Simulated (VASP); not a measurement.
Set up this calculation in VASP 6.6.1, as the native input.

| Item | Value |
| --- | --- |
| Task | molecular dynamics |
| Functional | PBE |
| Potentials or basis | VASP PAW PBE potentials, release 64 (S, C, N, H) |
| Cutoff | 520 eV |
| k mesh | 1 × 1 × 1 |
| Occupations | fermi-dirac, width 0.02 eV |
| Spin | no spin polarisation |
| Dipole correction | no |
| Further INCAR settings | LREAL = Auto; ALGO = Normal; EDIFF = 1e-05; ISYM = 0; IBRION = 0; POTIM = 0.5; NSW = 40 |

The structure of H3CS2N lies in POSCAR:

```
H3CS2N
1.0
    8.1537950000      0.0000000000      0.0000000000
    0.0000000000      8.1537950000      0.0000000000
    0.0000000000      0.0000000000      8.1537950000
S C N H
6 3 3 9
Direct
    0.0477746700      0.6823307500      0.9789402000
    0.3090152600      0.7362512500      0.7041515600
   -0.0478281300      0.2088856200      0.1151642800
    0.1440334300      0.0476266200      0.4046791700
    0.5500352300      0.1444419100      0.8315310100
    0.4561396100      0.4323527800      1.0663929000
    0.1777366400      0.7095865100      0.8408588000
    0.0492298300      0.1288654000      0.2594662200
    0.5026997300      0.2879993600      0.9492580500
    0.6293660300      0.4641483200      0.4839441200
    0.5998170600      0.0839612300      0.3764646900
    0.7653918100      0.7984101300      0.5922938600
    0.6657206600      0.5094878800      0.3725966700
    0.6267494400      0.3382834800      0.4684746300
    0.5091330500      0.4985510500      0.4955112000
    0.6385658000     -0.0136592800      0.4470880000
    0.4814029800      0.0605735600      0.3422332000
    0.6671756700      0.0802526600      0.2706398000
    0.8733950800      0.8027116300      0.5280868900
    0.7949284400      0.8334418300      0.7093934400
    0.7329514900      0.6760049200      0.5969405200
```

These files were run (other wordings do the same):

INCAR

```
SYSTEM = H3CS2N
ALGO     = Normal         ! electronic algorithm
EDIFF    = 1E-5           ! SCF threshold, eV
ENCUT    = 520            ! plane-wave cutoff, eV
GGA      = PE             ! functional
IBRION   = 0              ! ionic algorithm
ISIF     = 2              ! what is computed and relaxed
ISMEAR   = -1             ! smearing method
ISYM     = 0            
LANGEVIN_GAMMA= 20 20 20 20  
LASPH    = .TRUE.         ! aspherical terms in the spheres
LCHARG   = .FALSE.        ! write CHGCAR
LREAL    = Auto         
LWAVE    = .FALSE.        ! write WAVECAR
MDALGO   = 3            
NELM     = 80             ! most SCF steps
NELMIN   = 4            
NSW      = 40             ! ionic steps
POTIM    = 0.5            ! step
PREC     = Accurate       ! precision mode
RANDOM_SEED= 683641 0 0   
SIGMA    = 0.02           ! smearing width, eV
TEBEG    = 400.0        
TEEND    = 400.0
```

KPOINTS

```
k-points
0
G
  1 1 1
  0 0 0
```

Potentials or basis: VASP PAW PBE potentials, release 64 (S, C, N, H).

Command:

```console
$ cat potpaw_PBE.64/S/POTCAR potpaw_PBE.64/C/POTCAR potpaw_PBE.64/N/POTCAR potpaw_PBE.64/H/POTCAR > POTCAR
$ mpirun -np 1 vasp_gam > vasp.out
```

Wall time 8.7 min on 1 thread of Intel Xeon 8481C, with other jobs on the host, peak memory 0.67 GiB.
